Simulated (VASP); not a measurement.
Write the native input for VASP 6.6.1 that does the following.

| Property | Result |
| --- | --- |
| Task | relaxation of shape and atoms at fixed volume |
| Functional | r2SCAN |
| Potentials or basis | VASP PAW PBE potentials, release 64 (Sn_d, O) |
| Cutoff | 600 eV |
| k mesh | 6 × 6 × 6 |
| Occupations | gaussian, width 0.02 eV |
| Spin | no spin polarisation |
| Dipole correction | no |
| Further INCAR settings | ALGO = Normal; EDIFF = 1e-07; IBRION = 2; EDIFFG = -0.01; NSW = 50; ISIF = 4 |

Crystal: SnO2.

```
CELL_PARAMETERS angstrom
-3.23226 3.39884 3.39885
3.23226 -3.39884 3.39885
3.23226 3.39884 -3.39885
ATOMIC_POSITIONS crystal
Sn 0.99997 0.24997 0.75000
Sn 0.00003 0.75003 0.25000
Sn 0.50000 0.50000 0.50000
Sn 0.50000 0.00000 0.00000
O 0.19410 0.19413 0.50003
O 0.69414 0.75004 0.94410
O 0.19410 0.69407 0.99997
O 0.30594 0.75004 0.55590
O 0.69406 0.24996 0.44410
O 0.30586 0.24996 0.05590
O 0.80590 0.30593 0.00003
O 0.80590 0.80587 0.49997
```

These files were run (other wordings do the same):

POSCAR

```
SnO2
1.0
   -3.2322553725      3.3988447241      3.3988514716
    3.2322553725     -3.3988447241      3.3988514716
    3.2322553725      3.3988447241     -3.3988514716
Sn O
4 8
Direct
    0.9999687264      0.2499687264      0.7500000000
    0.0000312736      0.7500312736      0.2500000000
    0.5000000000      0.5000000000      0.5000000000
    0.5000000000      0.0000000000      0.0000000000
    0.1941001921      0.1941267559      0.5000265639
    0.6941449339      0.7500445380      0.9441003959
    0.1941001921      0.6940736282      0.9999734361
    0.3059441422      0.7500445380      0.5558996041
    0.6940558578      0.2499554620      0.4441003959
    0.3058550661      0.2499554620      0.0558996041
    0.8058998079      0.3059263718      0.0000265639
    0.8058998079      0.8058732441      0.4999734361
```

INCAR.step1

```
ALGO = Normal
EDIFF = 1E-4
ENCUT = 600
GGA = PE
ISMEAR = 0
KPAR = 4
LASPH = True
LCHARG = False
LREAL = False
LWAVE = True
NELM = 80
PREC = Accurate
SIGMA = 0.02
```

INCAR.step2

```
ALGO = Normal
EDIFF = 1E-7
EDIFFG = -0.01
ENCUT = 600
IBRION = 2
ISIF = 4
ISMEAR = 0
ISTART = 1
KPAR = 4
LASPH = True
LCHARG = False
LMIXTAU = True
LREAL = False
LWAVE = False
METAGGA = R2SCAN
NELM = 80
NSW = 50
PREC = Accurate
SIGMA = 0.02
```

KPOINTS

```
k-points
0
Gamma
  6 6 6
```

Potentials or basis: VASP PAW PBE potentials, release 64 (Sn_d, O).

Command:

```sh
$ cat potpaw_PBE.64/Sn_d/POTCAR potpaw_PBE.64/O/POTCAR > POTCAR
$ cp INCAR.step1 INCAR
$ mpirun -np 4 vasp_std > vasp.out
$ cp INCAR.step2 INCAR
$ mpirun -np 4 vasp_std > vasp.out
```

It gave:

```json
{"Energy gained by relaxing": "0.2 meV/atom", "Ionic steps": "4", "Pressure after relaxing": "-4.9 GPa", "Band gap on the k mesh": "1.47 eV"}
```

Caveat: the PAW data sets were made with another functional, which shifts forces and pressure a little; spin-orbit coupling is left out, which moves the levels of the heavy elements.

Run time: 29 min on 4 MPI ranks on Intel(R) Xeon(R) Platinum 8259CL CPU @ 2.50GHz (Skylake/Cascade Lake), with other jobs on the host, peak memory 0.62 GiB a rank.
